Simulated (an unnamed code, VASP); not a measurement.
**Be2Ag in VASP and in the unnamed code**

File INCAR:

```
  ALGO = Normal
  EDIFF = 1E-6
  ENCUT = 600
  GGA = PE
  GGA_COMPAT = F
  ISIF = 2
  ISMEAR = 0
  LASPH = T
  LCHARG = T
  LELF = T
  LREAL = F
  LVHAR = T
  LWAVE = F
  NBANDS = 14
  NELM = 120
  PREC = Accurate
  SIGMA = 0.1
```

KPOINTS

```
k-points
0
Gamma
  6 6 6
```

File POSCAR:

```
Be2Ag
1.0
    3.2307256300      0.0000000000      0.0000000000
   -1.6153628200      2.7978904700      0.0000000000
    0.0000000000      0.0000000000      3.3395042100
Be Ag
2 1
Direct
    0.3333333300      0.6666666700      0.5000000000
    0.6666666700      0.3333333300      0.5000000000
    0.0000000000      0.0000000000      0.0000000000
```

Input for the unnamed code:

```yaml
crystal:
  lattice:
    - [3.23072563, 0.0, 0.0]
    - [-1.61536282, 2.79789047, 0.0]
    - [0.0, 0.0, 3.33950421]
  atoms:
    - { symbol: Be, position: [0.33333333, 0.66666667, 0.5] }
    - { symbol: Be, position: [0.66666667, 0.33333333, 0.5] }
    - { symbol: Ag, position: [0.0, 0.0, 0.0] }
basis:
  ecutwfc: 420
kpoints:
  mp_grid: { grid: [6, 6, 6] }
hamiltonian:
  xc: pbe
scf:
  occupations: { method: gaussian, width: 0.1 }
  lower_state_search: "off"
output:
  forces: true
  stress: true
  eigenvalues: true
```

Alike in both runs: task single point; functional PBE; k mesh 6 × 6 × 6; occupations gaussian, width 0.1 eV; no spin polarisation.

|  | VASP | unnamed code |
| --- | --- | --- |
| version | VASP 6.6.1 | unnamed code |
| potentials or method | VASP PAW PBE potentials, release 64 (Be, Ag) | scalar-relativistic, plane waves, PAW |
| plane-wave cutoff (eV) | 600 | 420 |
| valence electrons in the cell | 15 | 23 |

```tsv
	VASP	unnamed code	unnamed code less VASP
gap on the k mesh at the Fermi level (eV)	none	none	-
pressure (GPa)	26.1	26.1	-0.05
traceless stress, the component that is largest in VASP (GPa)	-29.50	-29.44	+0.067
```

A gap of «none» marks a metal or a gap that the smearing closes. The functional is the same, so the differences come from potentials, cutoffs and numerics. VASP's potentials hold 15 valence electrons a cell and the unnamed code's 23, so a difference there can come from the potentials and not from the codes.

The k mesh is coarse, so the values compare programs but aren't converged.

Run times:

|  | VASP | unnamed code |
| --- | --- | --- |
| wall time | not given | 0.98 s |
| run on | 1 core | 1 thread |
| processor | Intel Xeon 8481C | Arm Neoverse V2 |
| launch command | `mpirun -np 1 vasp_std > vasp.out` | `dft run input.yaml --threads 1 --pin off --max-ram 2048MiB --backend cpu --events-out ev --progress --plain --runs-dir out` |

Each time is that of a single run on a shared host, so it is rough. A run may also have computed things that aren't shown. The unnamed code was a development build. These times show the scale of the cost.
